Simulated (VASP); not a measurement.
# CuI (F-43m) in VASP: further runs

The runs below take CuI through single point, relaxation of cell and atoms, with PBE+D3(BJ).

Everything below comes from runs of VASP 6.6.1. Logs are shortened: lines on timing, memory, paths and dates and some standing lists are left out, and cuts for length are marked.

## (1) The cell of the first run

It takes space group F-43m (No. 216, cubic). The conventional cell has a = 5.969 Å, b = 5.969 Å, c = 5.969 Å, α = 90.00°, β = 90.00°, γ = 90.00°. Within 3.4 Å of Cu (site symmetry -43m) lie 4 I at 2.58 Å. I (site symmetry -43m) has 4 Cu at 2.58 Å within 3.4 Å.

## (2) Single point, PBE+D3(BJ)

INCAR

```
PREC = Accurate ; ENCUT = 600
EDIFF = 1E-6 ; ISMEAR = 0
SIGMA = 0.02 ; LREAL = F
LASPH = T ; NELM = 120
ALGO = Normal ; ISIF = 2
LWAVE = F ; LCHARG = F
GGA = PE ; IVDW = 12
NBANDS = 16 ; GGA_COMPAT = F
```

KPOINTS

```
Automatic mesh
0
Gamma
  8 8 8
```

POSCAR

```
CuI
1.0
    0.0000000000      2.9844250244      2.9844250244
    2.9844250244      0.0000000000      2.9844250244
    2.9844250244      2.9844250244      0.0000000000
Cu I
1 1
Direct
    0.0000000000      0.0000000000      0.0000000000
    0.2500000000      0.2500000000      0.2500000000
```

Potentials or basis: VASP PAW PBE potentials, release 64 (Cu, I).

On the command line:

```
cat potpaw_PBE.64/Cu/POTCAR potpaw_PBE.64/I/POTCAR > POTCAR
mpirun -np 1 vasp_std > vasp.out
```

OUTCAR:

```text
PREC = Accurate
   ENCUT = 600
   EDIFF = 1E-6
   ISMEAR = 0
   LREAL = F
   LASPH = T
   NELM = 120
   ISIF = 2
   GGA = PE
   IVDW = 12
 IVDW          = 12

 ion  position               nearest neighbor table
   1  0.000  0.000  0.000-   2 2.58   2 2.58   2 2.58   2 2.58
   2  0.250  0.250  0.250-   1 2.58   1 2.58   1 2.58   1 2.58

  LATTYP: Found a face centered cubic cell.
 ALAT       =     5.9688500488

  Lattice vectors:

 A1 = (   0.0000000000,   2.9844250244,   2.9844250244)
 A2 = (   2.9844250244,   0.0000000000,   2.9844250244)
 A3 = (   2.9844250244,   2.9844250244,   0.0000000000)

Analysis of symmetry for initial positions (statically):
=====================================================================
 Subroutine PRICEL returns:
 Original cell was already a primitive cell.

 Routine SETGRP: Setting up the symmetry group for a
 face centered cubic supercell.

 Subroutine GETGRP returns: Found 24 space group operations
 (whereof 24 operations were pure point group operations)
 out of a pool of 48 trial point group operations.

The static configuration has the point symmetry T_d .

Analysis of symmetry for dynamics (positions and initial velocities):
=====================================================================
 Subroutine PRICEL returns:
 Original cell was already a primitive cell.

 Routine SETGRP: Setting up the symmetry group for a
 face centered cubic supercell.

 Subroutine GETGRP returns: Found 24 space group operations
 (whereof 24 operations were pure point group operations)
 out of a pool of 48 trial point group operations.

The dynamic configuration has the point symmetry T_d .

 Subroutine INISYM returns: Found 24 space group operations
 (whereof 24 operations are pure point group operations),
 and found     1 'primitive' translations

----------------------------------------------------------------------------------------

                                     Primitive cell

  volume of cell :      53.1633

  direct lattice vectors                    reciprocal lattice vectors
     0.000000000  2.984425024  2.984425024    -0.167536459  0.167536459  0.167536459
     2.984425024  0.000000000  2.984425024     0.167536459 -0.167536459  0.167536459
     2.984425024  2.984425024  0.000000000     0.167536459  0.167536459 -0.167536459

  length of vectors
     4.220614345  4.220614345  4.220614345     0.290181659  0.290181659  0.290181659

[... 80 lines left out ...]
   EDIFF  = 0.1E-05   stopping-criterion for ELM
   LREAL  =      F    real-space projection
   EDIFFG = 0.1E-04   stopping-criterion for IOM
   NSW    =      0    number of steps for IOM
   IBRION =     -1    ionic relax: 0-MD 1-quasi-New 2-CG
   NFREE  =      0    steps in history (QN), initial steepest desc. (CG)
   ISIF   =      2    stress and relaxation
   ISYM   =      2    0-nonsym 1-usesym 2-fastsym
   POTIM  = 0.5000    time-step for ionic-motion
   TEBEG  =    0.0;   TEEND  =   0.0 temperature during run
   PSTRESS=    0.0 pullay stress
   NELECT =      18.0000    total number of electrons
   NUPDOWN=      -1.0000    fix difference up-down
   EMIN   =  10.00;   EMAX   =-10.00  energy-range for DOS
   EFERMI =   0.00;   METHOD = LEGACY
   ISMEAR =     0;   SIGMA  =   0.02  broadening in eV -4-tet -1-fermi 0-gaus
   EFERMI_NEDOS =   21; number of points for ismear=-14 and -15
   IALGO  =     38    algorithm
   IMIX   =      4    mixing-type and parameters
     AMIX     =   0.40;   BMIX     =  1.00
     AMIX_MAG =   1.60;   BMIX_MAG =  1.00
  volume/ion in A,a.u.               =      26.58       179.38
  Fermi-wavevector in a.u.,A,eV,Ry     =   1.141025  2.156224 17.713929  1.301937
  Thomas-Fermi vector in A             =   2.277726
   LORBIT       =      0    0 simple, 1 ext, 2 COOP (PROOUT), +10 PAW based schemes
   GGA     = PE    functional components
   LHFCALC =     F    Hartree Fock is set to
   AEXX    =    0.0000 exact exchange contribution
   IVDW    =    12    specifies the selected vdW correction
   LEPSILON=     F    determine dielectric tensor
   LRPA    =     F    only Hartree local field effects (RPA)
 non-spin polarized calculation
 Gauss-broadening in eV      SIGMA  =   0.02
  energy-cutoff  :      600.00
  volume of cell :       53.16
 maximum number of plane-waves:      1807
 NGX is ok and might be reduce to    36

 number of electron      17.9999991 magnetization

 Free energy of the ion-electron system (eV)
  ---------------------------------------------------
  ext. energy  EPLUGINS =         0.00000000
  ---------------------------------------------------
  free energy    TOTEN  =        -5.53945965 eV

  energy without entropy =       -5.53945965  energy(sigma->0) =       -5.53945965

 E-fermi :   5.0756     XC(G=0):  -9.1565

 val. band max:        4.9498124002   @ k =   0.0000   0.0000   0.0000
 cond. band min:       6.2229607309   @ k =   0.0000   0.0000   0.0000
 fundamental gap:      1.2731483306
 Fermi energy:         5.0756029695

 k-point     1 :       0.0000    0.0000    0.0000
  band No.  band energies     occupation
      1      -9.3144      2.00000
      2       1.0933      2.00000
      3       1.0933      2.00000
      4       1.0933      2.00000
      5       2.8978      2.00000
      6       2.8978      2.00000
[... 433 lines left out ...]
      3       0.5436      2.00000
      4       1.0838      2.00000
      5       2.8271      2.00000
      6       2.9092      2.00000
[... 8 lines left out ...]
     15      15.7992      0.00000
     16      16.4144      0.00000

 [... further k-points ...]

------------------------ aborting loop because EDIFF is reached ----------------------------------------

 Edisp (eV)   -0.72151

 E8    (eV) :    -0.3169

  FORCE on cell =-STRESS in cart. coord.  units (eV):
  Direction    XX          YY          ZZ          XY          YZ          ZX
  --------------------------------------------------------------------------------------
  -------------------------------------------------------------------------------------
  Total       0.01726     0.01726     0.01726    -0.00000    -0.00000     0.00000
  in kB       0.52023     0.52023     0.52023    -0.00000    -0.00000     0.00000
  external pressure =        0.52 kB  Pullay stress =        0.00 kB

 VOLUME and BASIS-vectors are now :
 -----------------------------------------------------------------------------
  energy-cutoff  :      600.00
  volume of cell :       53.16
      direct lattice vectors                 reciprocal lattice vectors
     0.000000000  2.984425024  2.984425024    -0.167536459  0.167536459  0.167536459
     2.984425024  0.000000000  2.984425024     0.167536459 -0.167536459  0.167536459
     2.984425024  2.984425024  0.000000000     0.167536459  0.167536459 -0.167536459

 POSITION                                       TOTAL-FORCE (eV/Angst)
 -----------------------------------------------------------------------------------
      0.00000      0.00000      0.00000        -0.000000      0.000000      0.000000
      1.49221      1.49221      1.49221         0.000000     -0.000000     -0.000000
 -----------------------------------------------------------------------------------
    total drift:                               -0.000000     -0.000000     -0.000000

  FREE ENERGIE OF THE ION-ELECTRON SYSTEM (eV)
  ---------------------------------------------------
  free  energy   TOTEN  =        -6.2609744427 eV

  energy  without entropy=       -6.2609744427  energy(sigma->0) =       -6.26097444
```

It took 41 s on 1 thread of Intel Xeon (Emerald Rapids), shared host; peak memory 0.22 GiB.

Results:

* Free energy: -6.2610 eV
* Pressure: 0.1 GPa
* Band gap on the k mesh: 1.27 eV
* Dispersion energy per atom: -0.361 eV

Caveat: spin-orbit coupling is left out, which moves the levels of the heavy elements.

## (3) Relaxation of cell and atoms, PBE+D3(BJ)

This run uses another cell than the first one, of 27.00 Å³/atom.

INCAR

```
SYSTEM = CuI
  PREC = Accurate
  ENCUT = 600
  EDIFF = 1E-7
  ISMEAR = 0
  SIGMA = 0.02
  LREAL = .FALSE.
  LASPH = .TRUE.
  NELM = 120
  ALGO = Normal
  ISIF = 3
  LWAVE = .FALSE.
  LCHARG = .FALSE.
  GGA = PE
  IVDW = 12
  IBRION = 2
  NSW = 100
  EDIFFG = -0.002
  GGA_COMPAT = .FALSE.
  NELMIN = 4
```

KPOINTS

```
Automatic mesh
0
G
  8 8 8
  0 0 0
```

POSCAR

```
CuI
1.0
    0.0000000000      3.0000000000      3.0000000000
    3.0000000000      0.0000000000      3.0000000000
    3.0000000000      3.0000000000      0.0000000000
Cu I
1 1
Direct
    0.0000000000      0.0000000000      0.0000000000
    0.2500000000      0.2500000000      0.2500000000
```

Potentials or basis: VASP PAW PBE potentials, release 64 (Cu, I).

On the command line:

```
cat potpaw_PBE.64/Cu/POTCAR potpaw_PBE.64/I/POTCAR > POTCAR
mpirun -np 1 vasp_std > vasp.out
```

Wall time 82 s (1 thread of Intel Xeon (Emerald Rapids), shared host); peak memory 0.23 GiB.

The run converged. Its results:

```
Free energy                           : -6.2611 eV
Relaxed volume                        : 26.63 Å³/atom
Relaxed cell                          : a = 4.223 Å, b = 4.223 Å, c = 4.223 Å, α = 60.00°, β = 60.00°, γ = 60.00°
Space group after relaxing (to 0.1 Å) : F-43m (No. 216)
Energy gained by relaxing             : 0.7 meV/atom
Ionic steps                           : 3
Pressure after relaxing               : 0.0 GPa
Band gap on the k mesh                : 1.27 eV
Dispersion energy per atom            : -0.360 eV
```

The path:
| step | energy change (eV) | largest force (eV/Å) | pressure (GPa) | volume (Å³) |
| --- | --- | --- | --- | --- |
| 1 | 0.0000 | 0.0000 | -0.62 | 54.00 |
| 2 | -0.0014 | 0.0000 | 0.07 | 53.19 |
| 3 | -0.0014 | 0.0000 | 0.00 | 53.27 |

Final structure:
```cif
data_structure
_symmetry_space_group_name_H-M 'P 1'
_symmetry_Int_Tables_number 1
_cell_length_a 4.2234
_cell_length_b 4.2234
_cell_length_c 4.2234
_cell_angle_alpha 60.000
_cell_angle_beta 60.000
_cell_angle_gamma 60.000
_cell_volume 53.27
loop_
_atom_site_label
_atom_site_type_symbol
_atom_site_fract_x
_atom_site_fract_y
_atom_site_fract_z
_atom_site_occupancy
Cu1 Cu 0.00000 0.00000 0.00000 1
I1 I 0.25000 0.25000 0.25000 1
```

Levels at points of the mesh, in eV from the valence-band top:
```
           k point  band 5  band 6  band 7  band 8  band 9  band 10  band 11  band 12  band 13
(0.00, 0.00, 0.00)   -2.04   -2.04    0.00    0.00    0.00     1.27     4.82     4.82     4.82
(0.50, 0.00, 0.00)   -2.01   -2.01   -1.97   -0.78   -0.78     2.20     5.37     5.37     7.47
(0.50, 0.50, 0.00)   -2.08   -1.98   -1.95   -1.66   -1.66     2.62     2.88     9.51     9.99
```

Caveat: spin-orbit coupling is left out, which moves the levels of the heavy elements.
